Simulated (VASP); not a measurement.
Wanted: the native input for a VASP 6.6.1 run.

```yaml
Task: single point
Functional: PBE
Potentials_or_basis: VASP PAW PBE potentials, release 64 (Al, Ni)
Cutoff: 520 eV
k_mesh: 16 × 16 × 16
Occupations: gaussian, width 0.15 eV
Spin: no spin polarisation
Dipole_correction: no
Further_INCAR_settings: ALGO = Fast; EDIFF = 1e-07; NBANDS = 14
```

The structure of AlNi lies in POSCAR:

```
AlNi
1.0
    1.8929072105     -1.8928758863      0.0000000000
    2.0426296692      2.0426008227      0.0000000000
    0.0000000000      0.0000000000      2.9004437058
Al Ni
1 1
Direct
    0.0000000000      0.0000000000      0.0000000000
    0.5000000000      0.5000000000      0.5000000000
```

This cell differs from its parent crystal: normal strain along x -0.0733, normal strain along y +0.0000.

These files were run (other wordings do the same):

INCAR

```
SYSTEM = AlNi
PREC = Accurate
ENCUT = 520
EDIFF = 1E-7
ISMEAR = 0
SIGMA = 0.15
LREAL = .FALSE.
LASPH = .TRUE.
NELM = 80
ALGO = Fast
ISIF = 2
LWAVE = .FALSE.
LCHARG = .FALSE.
GGA = PE
NBANDS = 14
```

KPOINTS

```
Automatic mesh
0
G
  16 16 16
  0 0 0
```

Potentials or basis: VASP PAW PBE potentials, release 64 (Al, Ni).

The run is started by

```console
$ cat potpaw_PBE.64/Al/POTCAR potpaw_PBE.64/Ni/POTCAR > POTCAR
$ mpirun -np 1 vasp_std > vasp.out
```

Results of the run:

```
Pressure               : 14.8 GPa
Band gap on the k mesh : zero (an odd number of electrons rules out a gap without spin polarisation)
```

Caveat: the cell differs from its parent crystal (normal strain along x -0.0733, normal strain along y +0.0000); the cell stands under pressure.

Wall time 4.3 min on 1 thread of Intel(R) Xeon(R) Platinum 8488C (Sapphire Rapids) (shared host), peak memory 0.47 GiB.
